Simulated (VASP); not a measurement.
Ti3Sn: single point with LDA

Ti3Sn:

```xyz
4
Lattice="4.1569 0.0000 0.0000 0.0000 4.1569 0.0000 0.0000 0.0000 4.1569" Properties=species:S:1:pos:R:3 pbc="T T T"
Ti    2.0623    2.0780    0.0526
Ti    2.0656   -0.0376    2.1399
Ti    0.0085    2.0857    2.1357
Sn   -0.0154   -0.0140    0.0648
```

- Program: VASP 6.6.1
- Task: single point
- Functional: LDA
- Potentials or basis: VASP PAW LDA potentials, release 64 (Ti_sv, Sn_d)
- Cutoff: 520 eV
- k mesh: 4 × 4 × 4
- Occupations: fermi-dirac, width 0.05 eV
- Spin: no spin polarisation
- Dipole correction: no
- Further INCAR settings: ALGO = Normal; EDIFF = 1e-06; NBANDS = 33

The pressure is -7.5 GPa and the largest force is 0.169 eV/Å. The band gap on the k mesh is zero (band 25 reaches 9.59 eV, above the bottom of band 26 at 8.79 eV).

Forces on the atoms (eV/Å):
```
Ti   0.040 -0.072  0.032
Ti   0.009  0.128 -0.009
Ti  -0.085 -0.143  0.029
Sn   0.036  0.087 -0.053
```

Levels at points of the mesh, in eV from the Fermi level:
| k point | band 21 | band 22 | band 23 | band 24 | band 25 | band 26 | band 27 | band 28 | band 29 | band 30 |
| --- | --- | --- | --- | --- | --- | --- | --- | --- | --- | --- |
| (0.00, 0.00, 0.00) | -1.76 | -1.10 | -1.10 | -1.09 | -0.34 | -0.34 | -0.34 | 1.49 | 1.49 | 1.50 |
| (0.50, 0.00, 0.00) | -2.01 | -1.82 | -0.67 | -0.50 | 0.38 | 0.39 | 0.57 | 0.83 | 1.50 | 1.60 |
| (0.00, 0.50, 0.00) | -2.01 | -1.82 | -0.67 | -0.50 | 0.39 | 0.39 | 0.56 | 0.83 | 1.54 | 1.59 |
| (0.00, 0.00, 0.50) | -2.01 | -1.82 | -0.67 | -0.50 | 0.38 | 0.39 | 0.58 | 0.83 | 1.49 | 1.59 |
| (0.50, 0.50, 0.00) | -2.31 | -1.48 | -0.44 | -0.35 | -0.34 | 0.55 | 0.56 | 1.29 | 1.30 | 1.43 |
| (0.00, 0.50, 0.50) | -2.31 | -1.48 | -0.43 | -0.35 | -0.35 | 0.56 | 0.56 | 1.29 | 1.30 | 1.43 |
| (0.50, 0.00, 0.50) | -2.31 | -1.48 | -0.43 | -0.35 | -0.35 | 0.56 | 0.56 | 1.29 | 1.32 | 1.43 |
| (0.50, 0.50, 0.50) | -2.43 | -1.92 | -1.92 | -1.92 | 0.47 | 0.48 | 0.48 | 0.72 | 1.54 | 1.54 |

Run time: 45 s on 1 thread of Intel(R) Xeon(R) Platinum 8375C CPU @ 2.90GHz (Ice Lake), on a shared host, peak memory 0.2 GiB.

Caveat: the k points lie up to 0.38 Å⁻¹ apart; spin-orbit coupling is left out, which moves the levels of the heavy elements.
